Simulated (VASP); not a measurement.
## Be2B3: single point with PBE

Crystal: Be2B3.

```
CELL_PARAMETERS angstrom
3.56521 0.00000 0.00000
-1.78261 3.08757 0.00000
0.00000 0.00000 4.20017
ATOMIC_POSITIONS crystal
Be 0.00000 0.00000 0.00000
Be 0.00000 0.00000 0.50000
B 0.50000 0.00000 0.50000
B 0.00000 0.50000 0.50000
B 0.50000 0.50000 0.50000
```

The cell was generated, and may not be a known phase.

```
Program             : VASP 6.6.1
Task                : single point
Functional          : PBE
Potentials or basis : VASP PAW PBE potentials, release 64 (Be, B)
Cutoff              : 600 eV
k mesh              : 12 × 12 × 10
Occupations         : gaussian, width 0.1 eV
Spin                : no spin polarisation
```

```json
{
  "Pressure": "0.0 GPa",
  "Band gap on the k mesh": "zero (an odd number of electrons rules out a gap without spin polarisation)"
}
```

Levels at points of the mesh, in eV from the Fermi level:
```tsv
k point	band 4	band 5	band 6	band 7	band 8	band 9
(0.00, 0.00, 0.00)	-6.82	-6.82	-2.61	0.38	0.38	4.20
(0.50, 0.00, 0.00)	-7.21	-3.83	-3.23	0.24	0.43	3.22
(0.00, 0.00, 0.50)	-6.70	-6.70	0.65	0.65	1.68	2.51
(0.50, 0.00, 0.50)	-7.03	-5.30	-5.21	0.95	2.49	3.26
```

Run time: 52 s on 1 thread of Intel Xeon 8481C (shared host), peak memory 0.22 GiB.

Caveat: an odd number of electrons without spin polarisation forces a metal; a magnetic or distorted state may lie lower.
